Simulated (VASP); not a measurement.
Write the native input for VASP 6.6.1 that does the following.

| Quantity | Value |
| --- | --- |
| Task | single point |
| Functional | PBEsol |
| Potentials or basis | VASP PAW PBE potentials, release 64 (As, Al) |
| Cutoff | 500 eV |
| k mesh | 8 × 8 × 8 |
| Occupations | fermi-dirac, width 0.05 eV |
| Spin | no spin polarisation |
| Dipole correction | no |
| Further INCAR settings | ALGO = Normal; EDIFF = 1e-06; NBANDS = 11 |

The structure of AlAs lies in POSCAR:

```
AlAs
1.0
    0.0000000000      2.7921466621      2.7921466621
    2.7921466621      0.0000000000      2.7921466621
    2.7921466621      2.7921466621      0.0000000000
As Al
1 1
Direct
    0.7500000000      0.7500000000      0.7500000000
    0.0000000000      0.0000000000      0.0000000000
```

The input as run:

INCAR

```
  ALGO = Normal
  EDIFF = 1E-6
  ENCUT = 500
  GGA = PS
  GGA_COMPAT = F
  ISIF = 2
  ISMEAR = -1
  LASPH = T
  LCHARG = T
  LELF = T
  LREAL = F
  LVHAR = T
  LWAVE = F
  NBANDS = 11
  NELM = 120
  PREC = Accurate
  SIGMA = 0.05
```

KPOINTS

```
k-points
0
Gamma
  8 8 8
```

Potentials or basis: VASP PAW PBE potentials, release 64 (As, Al).

Launch:

```bash
$ cat potpaw_PBE.64/As/POTCAR potpaw_PBE.64/Al/POTCAR > POTCAR
$ mpirun -np 1 vasp_std > vasp.out
```

Results of the run:

```yaml
Pressure: 4.2 GPa
Band_gap_on_the_k_mesh: 1.25 eV, indirect (least direct gap 2.30 eV)
```

Caveat: the PAW data sets were made with another functional, which shifts forces and pressure a little.

It took 20 s on 1 thread of Intel(R) Xeon(R) Platinum 8488C (Sapphire Rapids), with other jobs on the host, peak memory 0.17 GiB.
